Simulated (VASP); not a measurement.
# NaCl (R3m) in VASP: single point with HSE06

Aim: the single point of NaCl with HSE06.

Program: VASP 6.6.1. These are calculated values, not measurements. Logs are shortened: lines on timing, memory, paths and dates and some standing lists are left out, and cuts for length are marked.

## (1) The cell of the first run

Symmetry: R3m, No. 160, trigonal system. Conventional cell: a = 4.366 Å, b = 4.366 Å, c = 10.633 Å, α = 90.00°, β = 90.00°, γ = 120.00°. Within 3.5 Å of Na (site symmetry 3m) lie 4 Cl at 2.67 Å. Within 3.5 Å of Cl (site symmetry 3m) lie 4 Na at 2.67 Å.

## (2) Single point, HSE06 (strain along [111] -0.6%)

Input file POSCAR:

```
NaCl
1.0
   -0.0119374547      3.0753353235      3.0753353235
    3.0753353235     -0.0119374547      3.0753353235
    3.0753353235      3.0753353235     -0.0119374547
Na Cl
1 1
Direct
   -0.0004454355     -0.0004454355     -0.0004454355
    0.2504454355      0.2504454355      0.2504454355
```

Input file INCAR.step1:

```
PREC = Accurate
ENCUT = 520
EDIFF = 1E-5
ISMEAR = 0
SIGMA = 0.01
LREAL = F
LASPH = T
NELM = 80
ALGO = Normal
ISIF = 2
LWAVE = T
LCHARG = F
GGA = PE
NBANDS = 14
KPAR = 2
```

Input file INCAR.step2:

```
PREC = Accurate
ENCUT = 520
EDIFF = 1E-7
ISMEAR = 0
SIGMA = 0.01
LREAL = F
LASPH = T
NELM = 80
ALGO = Normal
ISIF = 2
LWAVE = F
LCHARG = F
GGA = PE
LHFCALC = T
HFSCREEN = 0.2079
PRECFOCK = Normal
ISTART = 1
NBANDS = 14
KPAR = 2
```

Input file KPOINTS:

```
regular mesh
0
Gamma
  6 6 6
```

Potentials or basis: VASP PAW PBE potentials, release 64 (Na_pv, Cl).

The run is started by

```
$ cat potpaw_PBE.64/Na_pv/POTCAR potpaw_PBE.64/Cl/POTCAR > POTCAR
$ cp INCAR.step1 INCAR
$ mpirun -np 2 vasp_std > vasp.out
$ cp INCAR.step2 INCAR
$ mpirun -np 2 vasp_std > vasp.out
```

OUTCAR:

```text
PREC = Accurate
   ENCUT = 520
   EDIFF = 1E-7
   ISMEAR = 0
   LREAL = F
   LASPH = T
   NELM = 80
   ISIF = 2
   GGA = PE
   LHFCALC = T
   HFSCREEN = 0.2079
   PRECFOCK = Normal
   ISTART = 1

 ion  position               nearest neighbor table
   1  1.000  1.000  1.000-   2 2.67   2 2.67   2 2.67   2 2.67
   2  0.250  0.250  0.250-   1 2.67   1 2.67   1 2.67   1 2.67

  LATTYP: Found a trigonal (rhomboedric) cell.
 ALAT       =     4.3491973060
 COS(alpha) =     0.4961145866

  Lattice vectors:

 A1 = (  -0.0119374547,   3.0753353235,   3.0753353235)
 A2 = (   3.0753353235,  -0.0119374547,   3.0753353235)
 A3 = (   3.0753353235,   3.0753353235,  -0.0119374547)

Analysis of symmetry for initial positions (statically):
=====================================================================
 Subroutine PRICEL returns:
 Original cell was already a primitive cell.

 Routine SETGRP: Setting up the symmetry group for a
 trigonal (rhombohedral) supercell.

 Subroutine GETGRP returns: Found  6 space group operations
 (whereof  6 operations were pure point group operations)
 out of a pool of 12 trial point group operations.

The static configuration has the point symmetry C_3v.

Analysis of symmetry for dynamics (positions and initial velocities):
=====================================================================
 Subroutine PRICEL returns:
 Original cell was already a primitive cell.

 Routine SETGRP: Setting up the symmetry group for a
 trigonal (rhombohedral) supercell.

 Subroutine GETGRP returns: Found  6 space group operations
 (whereof  6 operations were pure point group operations)
 out of a pool of 12 trial point group operations.

The dynamic configuration has the point symmetry C_3v.

 Subroutine INISYM returns: Found  6 space group operations
 (whereof  6 operations are pure point group operations),
 and found     1 'primitive' translations

----------------------------------------------------------------------------------------

                                     Primitive cell

  volume of cell :      58.5098

  direct lattice vectors                    reciprocal lattice vectors
    -0.011937455  3.075335324  3.075335324    -0.161640299  0.162270179  0.162270179
     3.075335324 -0.011937455  3.075335324     0.162270179 -0.161640299  0.162270179
     3.075335324  3.075335324 -0.011937455     0.162270179  0.162270179 -0.161640299

  length of vectors
     4.349197306  4.349197306  4.349197306     0.280697004  0.280697004  0.280697004

  position of ions in fractional coordinates (direct lattice)
     0.999554565  0.999554565  0.999554565
     0.250445435  0.250445435  0.250445435

  ion indices of the primitive-cell ions
   primitive index   ion index
                 1           1
                 2           2

----------------------------------------------------------------------------------------

 KPOINTS: regular mesh

Automatic generation of k-mesh.
 Grid dimensions read from file:
 generate k-points for:    6    6    6

 Generating k-lattice:

  Cartesian coordinates                     Fractional coordinates (reciprocal lattice)
    -0.026940050  0.027045030  0.027045030     0.166666667  0.000000000 -0.000000000
     0.027045030 -0.026940050  0.027045030     0.000000000  0.166666667 -0.000000000
     0.027045030  0.027045030 -0.026940050     0.000000000  0.000000000  0.166666667

  Length of vectors
     0.046782834  0.046782834  0.046782834

  Shift w.r.t. Gamma in fractional coordinates (k-lattice)
     0.000000000  0.000000000  0.000000000

 Subroutine IBZKPT returns following result:
 ===========================================

 Found     32 irreducible k-points:

 Following reciprocal coordinates:
            Coordinates               Weight
  0.000000  0.000000  0.000000      1.000000
  0.166667 -0.000000 -0.000000      6.000000
  0.333333  0.000000 -0.000000      6.000000
  0.500000 -0.000000 -0.000000      3.000000
  0.166667  0.166667 -0.000000      6.000000
  0.333333  0.166667 -0.000000     12.000000
[... 16 lines left out ...]
  0.500000  0.500000  0.166667      6.000000
 -0.333333  0.500000  0.166667     12.000000
 [... further k-points ...]
   k-points           NKPTS =     32   k-points in BZ     NKDIM =    216   number of bands    NBANDS=     14
   number of dos      NEDOS =    301   number of ions     NIONS =      2
   total plane-waves  NPLWV =  32768
   dimension x,y,z NGX =    32 NGY =   32 NGZ =   32
   dimension x,y,z NGXF=    64 NGYF=   64 NGZF=   64
   ions per type =               1   1
   NGX,Y,Z   is equivalent  to a cutoff of  12.23, 12.23, 12.23 a.u.
   NGXF,Y,Z  is equivalent  to a cutoff of  24.46, 24.46, 24.46 a.u.
 SYSTEM =  unknown system
   PREC   = accura    normal or accurate (medium, high low for compatibility)
   ISTART =      1    job   : 0-new  1-cont  2-samecut
   ICHARG =      0    charge: 1-file 2-atom 10-const
   ISPIN  =      1    spin polarized calculation?
   LNONCOLLINEAR =      F non collinear calculations
   LSORBIT =      F    spin-orbit coupling
   LASPH  =      T    aspherical Exc in radial PAW
   ENCUT  =  520.0 eV  38.22 Ry    6.18 a.u.   8.09  8.09  8.09*2*pi/ulx,y,z
   NELM   =     80;   NELMIN=  2; NELMDL=  0     # of ELM steps
   EDIFF  = 0.1E-06   stopping-criterion for ELM
   LREAL  =      F    real-space projection
   EDIFFG = 0.1E-05   stopping-criterion for IOM
   NSW    =      0    number of steps for IOM
   IBRION =     -1    ionic relax: 0-MD 1-quasi-New 2-CG
   NFREE  =      0    steps in history (QN), initial steepest desc. (CG)
   ISIF   =      2    stress and relaxation
   ISYM   =      3    0-nonsym 1-usesym 2-fastsym
   POTIM  = 0.5000    time-step for ionic-motion
   TEBEG  =    0.0;   TEEND  =   0.0 temperature during run
   PSTRESS=    0.0 pullay stress
   NELECT =      14.0000    total number of electrons
   NUPDOWN=      -1.0000    fix difference up-down
   EMIN   =  10.00;   EMAX   =-10.00  energy-range for DOS
   EFERMI =   0.00;   METHOD = LEGACY
   ISMEAR =     0;   SIGMA  =   0.01  broadening in eV -4-tet -1-fermi 0-gaus
   EFERMI_NEDOS =   21; number of points for ismear=-14 and -15
   IALGO  =     38    algorithm
   IMIX   =      1    mixing-type and parameters
     AMIX     =   0.40;   BMIX     =  1.00
     AMIX_MAG =   1.60;   BMIX_MAG =  1.00
  volume/ion in A,a.u.               =      29.25       197.42
  Fermi-wavevector in a.u.,A,eV,Ry     =   1.016345  1.920614 14.054242  1.032958
  Thomas-Fermi vector in A             =   2.149683
   LORBIT       =      0    0 simple, 1 ext, 2 COOP (PROOUT), +10 PAW based schemes
   GGA     = PE    functional components
   LHFCALC =     T    Hartree Fock is set to
   PRECFOCK=normal    Normal, Fast or Accurate (Low or Medium for compatibility)
   ENCUT4O =  -1.0   cutoff for four orbital integrals eV
   NKREDX  =     1    reduce k-point grid by
   NKREDY  =     1    reduce k-point grid by
   NKREDZ  =     1    reduce k-point grid by
   AEXX    =    0.2500 exact exchange contribution
   HFSCREEN=    0.2079 screening length (either q_TF or 0.3 A-1)
   HFSCREENC=   0.2079 screening length for correlation (either q_TF or 0.3 A-1)
   ENCUTFOCK=  -1.0 apply spherical cutoff to Coloumb kernel
   IVDW    =     0    specifies the selected vdW correction
   LEPSILON=     F    determine dielectric tensor
   LRPA    =     F    only Hartree local field effects (RPA)
 non-spin polarized calculation
 Gauss-broadening in eV      SIGMA  =   0.01
  energy-cutoff  :      520.00
  volume of cell :       58.51
 maximum number of plane-waves:      1591
  NGX = 28; NGY = 28; NGZ = 28

 number of electron      13.9999997 magnetization

 Free energy of the ion-electron system (eV)
  ---------------------------------------------------
  ext. energy  EPLUGINS =         0.00000000
  ---------------------------------------------------
  free energy    TOTEN  =        -7.72506225 eV

  energy without entropy =       -7.72506225  energy(sigma->0) =       -7.72506225

 E-fermi :  -3.2857     XC(G=0):  -5.7694

 val. band max:       -3.3728874223   @ k =   0.0000   0.0000   0.0000
 cond. band min:       2.8705478319   @ k =   0.0000   0.0000   0.0000
 fundamental gap:      6.2434352542
 Fermi energy:        -3.2857444133

 k-point     1 :       0.0000    0.0000    0.0000
  band No.  band energies     occupation
      1     -26.0047      2.00000
      2     -26.0041      2.00000
      3     -26.0041      2.00000
      4     -16.6538      2.00000
      5      -3.3879      2.00000
      6      -3.3879      2.00000
      7      -3.3729      2.00000
      8       2.8705      0.00000
      9       9.3520      0.00000
     10       9.3520      0.00000
     11       9.4221      0.00000
     12      11.2340      0.00000
     13      11.2340      0.00000
     14      13.5442      0.00000

 k-point     2 :       0.1667   -0.0000   -0.0000
  band No.  band energies     occupation
      1     -26.0078      2.00000
      2     -26.0050      2.00000
      3     -26.0045      2.00000
      4     -16.6147      2.00000
      5      -3.7131      2.00000
      6      -3.4131      2.00000
      7      -3.4011      2.00000
      8       3.4901      0.00000
      9       8.6902      0.00000
     10       9.4612      0.00000
     11       9.5204      0.00000
     12      10.7405      0.00000
     13      10.7637      0.00000
     14      12.5070      0.00000

 k-point     3 :       0.3333    0.0000   -0.0000
  band No.  band energies     occupation
      1     -26.0150      2.00000
      2     -26.0059      2.00000
      3     -26.0053      2.00000
      4     -16.5354      2.00000
      5      -4.2628      2.00000
      6      -3.4623      2.00000
      7      -3.4529      2.00000
      8       4.7687      0.00000
      9       7.5996      0.00000
     10       9.0029      0.00000
     11       9.0502      0.00000
     12      11.6182      0.00000
     13      11.6728      0.00000
     14      12.0161      0.00000

 k-point     4 :       0.5000   -0.0000   -0.0000
  band No.  band energies     occupation
      1     -26.0186      2.00000
      2     -26.0063      2.00000
      3     -26.0058      2.00000
      4     -16.4951      2.00000
      5      -4.5026      2.00000
      6      -3.4864      2.00000
      7      -3.4783      2.00000
      8       5.5933      0.00000
      9       6.9262      0.00000
     10       8.7266      0.00000
     11       8.7743      0.00000
     12      12.4706      0.00000
     13      13.1961      0.00000
     14      13.2574      0.00000

 k-point     5 :       0.1667    0.1667   -0.0000
  band No.  band energies     occupation
      1     -26.0083      2.00000
      2     -26.0054      2.00000
      3     -26.0051      2.00000
      4     -16.6016      2.00000
      5      -3.7117      2.00000
      6      -3.4733      2.00000
      7      -3.4621      2.00000
      8       3.6763      0.00000
      9       8.5722      0.00000
     10       9.3538      0.00000
     11       9.6607      0.00000
[... 276 lines left out ...]
 k-point    22 :      -0.1667    0.3333    0.1667
  band No.  band energies     occupation
      1     -26.0165      2.00000
      2     -26.0086      2.00000
      3     -26.0070      2.00000
      4     -16.4832      2.00000
      5      -4.2234      2.00000
      6      -3.7946      2.00000
      7      -3.5796      2.00000
      8       5.4883      0.00000
      9       7.4058      0.00000
     10       7.8858      0.00000
     11       9.7127      0.00000
     12      11.0244      0.00000
     13      13.0516      0.00000
     14      13.7834      0.00000

 k-point    23 :       0.5000    0.5000    0.1667
  band No.  band energies     occupation
      1     -26.0186      2.00000
      2     -26.0089      2.00000
      3     -26.0076      2.00000
      4     -16.4560      2.00000
      5      -4.3077      2.00000
      6      -3.8011      2.00000
      7      -3.6626      2.00000
      8       5.2878      0.00000
      9       7.2532      0.00000
     10       8.3423      0.00000
     11      10.3862      0.00000
     12      10.8669      0.00000
     13      13.6828      0.00000
     14      13.8549      0.00000

 k-point    24 :      -0.3333    0.5000    0.1667
  band No.  band energies     occupation
      1     -26.0187      2.00000
      2     -26.0095      2.00000
      3     -26.0083      2.00000
      4     -16.4432      2.00000
      5      -4.2452      2.00000
      6      -3.8958      2.00000
      7      -3.7413      2.00000
      8       5.4959      0.00000
      9       7.4167      0.00000
     10       8.4846      0.00000
     11       9.2951      0.00000
     12      11.9047      0.00000
     13      13.2099      0.00000
     14      13.5923      0.00000

 [... further k-points ...]

------------------------ aborting loop because EDIFF is reached ----------------------------------------

  FORCE on cell =-STRESS in cart. coord.  units (eV):
  Direction    XX          YY          ZZ          XY          YZ          ZX
  --------------------------------------------------------------------------------------
  -------------------------------------------------------------------------------------
  Total        0.1845360      0.1845360      0.1845360      0.0080939      0.0080939      0.0080939
  in kB        5.0531574      5.0531574      5.0531574      0.2216361      0.2216361      0.2216361
  external PRESSURE =       5.0531574 kB  Pullay stress =       0.0000000 kB

 VOLUME and BASIS-vectors are now :
 -----------------------------------------------------------------------------
  energy-cutoff  :      520.00
  volume of cell :       58.51
      direct lattice vectors                 reciprocal lattice vectors
    -0.011937455  3.075335324  3.075335324    -0.161640299  0.162270179  0.162270179
     3.075335324 -0.011937455  3.075335324     0.162270179 -0.161640299  0.162270179
     3.075335324  3.075335324 -0.011937455     0.162270179  0.162270179 -0.161640299

 POSITION                                       TOTAL-FORCE (eV/Angst)
 -----------------------------------------------------------------------------------
      6.13600      6.13600      6.13600        -0.000228     -0.000228     -0.000228
      1.53742      1.53742      1.53742         0.000228      0.000228      0.000228
 -----------------------------------------------------------------------------------
    total drift:                               -0.000186     -0.000186     -0.000186

  FREE ENERGIE OF THE ION-ELECTRON SYSTEM (eV)
  ---------------------------------------------------
  free  energy   TOTEN  =        -7.7250622502 eV

  energy  without entropy=       -7.7250622502  energy(sigma->0) =       -7.72506225
```

It took 51 min on 2 MPI ranks of Intel Xeon Platinum 8488C (Sapphire Rapids), shared host; peak memory 0.3 GiB.

What came out:

| Property | Result |
| --- | --- |
| Free energy | -7.7251 eV |
| Pressure | 0.5 GPa |
| Band gap on the k mesh | 6.24 eV |

Levels at points of the mesh, in eV from the valence-band top:
```tsv
k point	band 3	band 4	band 5	band 6	band 7	band 8	band 9	band 10	band 11	band 12
(0.00, 0.00, 0.00)	-22.63	-13.28	-0.02	-0.02	0.00	6.24	12.72	12.72	12.79	14.61
(0.50, 0.00, 0.00)	-22.63	-13.12	-1.13	-0.11	-0.11	8.97	10.30	12.10	12.15	15.84
(0.50, 0.50, 0.00)	-22.64	-13.07	-1.03	-0.34	-0.33	8.30	10.46	12.21	14.72	14.76
(0.50, 0.50, 0.50)	-22.63	-13.12	-1.13	-0.12	-0.12	8.97	10.33	12.09	12.09	15.83
```

Caveat: the cell differs from its parent crystal (strain along [111] -0.6%); the structure was generated, so it needn't be the stable form of NaCl; the PAW data sets were made with another functional, which shifts forces and pressure a little.
